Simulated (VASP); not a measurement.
Write the native input for VASP 6.6.1 that does the following.

```
Task                               : single point
Functional                         : PBE0
Potentials or basis                : VASP PAW PBE potentials, release 64 (Ga_d, P)
Cutoff                             : 400 eV
k mesh                             : 6 × 6 × 1
Occupations                        : gaussian, width 0.01 eV
Spin                               : no spin polarisation
Dipole correction                  : yes
Grid for exact exchange (PRECFOCK) : Normal
Further INCAR settings             : ALGO = Normal; EDIFF = 1e-06; NBANDS = 16
Share of exact exchange            : 0.25
```

GaP, a slab with vacuum:

```xyz
2
Lattice="3.8690 0.0000 0.0000 -1.9345 3.3507 0.0000 0.0000 0.0000 24.6000" Properties=species:S:1:pos:R:3 pbc="T T T"
Ga    0.0000    2.2338    8.0639
P     1.9345    1.1169    8.3361
```

One way to write it, as run:

POSCAR

```
GaP
1.0
    3.8690426210      0.0000000000      0.0000000000
   -1.9345213105      3.3506891981      0.0000000000
    0.0000000000      0.0000000000     24.6000000000
Ga P
1 1
Direct
    0.3333333333      0.6666666667      0.3278016663
    0.6666666667      0.3333333333      0.3388650004
```

INCAR.step1

```
SYSTEM = GaP
PREC = Accurate
ENCUT = 400
EDIFF = 1E-5
ISMEAR = 0
SIGMA = 0.01
LREAL = .FALSE.
LASPH = .TRUE.
NELM = 120
ALGO = Normal
ISIF = 2
LWAVE = .TRUE.
LCHARG = .FALSE.
LDIPOL = .TRUE.
IDIPOL = 3
DIPOL = 0.5 0.5 0.333
GGA = PE
NBANDS = 16
GGA_COMPAT = .FALSE.
NELMDL = -8
```

INCAR.step2

```
SYSTEM = GaP
PREC = Accurate
ENCUT = 400
EDIFF = 1E-6
ISMEAR = 0
SIGMA = 0.01
LREAL = .FALSE.
LASPH = .TRUE.
NELM = 120
ALGO = Normal
ISIF = 2
LWAVE = .FALSE.
LCHARG = .FALSE.
LDIPOL = .TRUE.
IDIPOL = 3
DIPOL = 0.5 0.5 0.333
GGA = PE
LHFCALC = .TRUE.
AEXX = 0.25
PRECFOCK = Normal
ISTART = 1
NBANDS = 16
GGA_COMPAT = .FALSE.
```

KPOINTS

```
regular mesh
0
G
  6 6 1
  0 0 0
```

Potentials or basis: VASP PAW PBE potentials, release 64 (Ga_d, P).

Command:

```console
$ cat potpaw_PBE.64/Ga_d/POTCAR potpaw_PBE.64/P/POTCAR > POTCAR
$ cp INCAR.step1 INCAR
$ mpirun -np 1 vasp_std > vasp.out
$ cp INCAR.step2 INCAR
$ mpirun -np 1 vasp_std > vasp.out
```

Results of the run:

| Property | Result |
| --- | --- |
| Largest force | 0.008 eV/Å |
| Band gap on the k mesh | 3.38 eV (least direct gap 3.77 eV) |

Caveat: the PAW data sets were made with another functional, which shifts forces and pressure a little.

Run time: 14 min on 1 thread of Oxide Virtual Turin-like Processor, with other jobs on the host, peak memory 0.33 GiB.
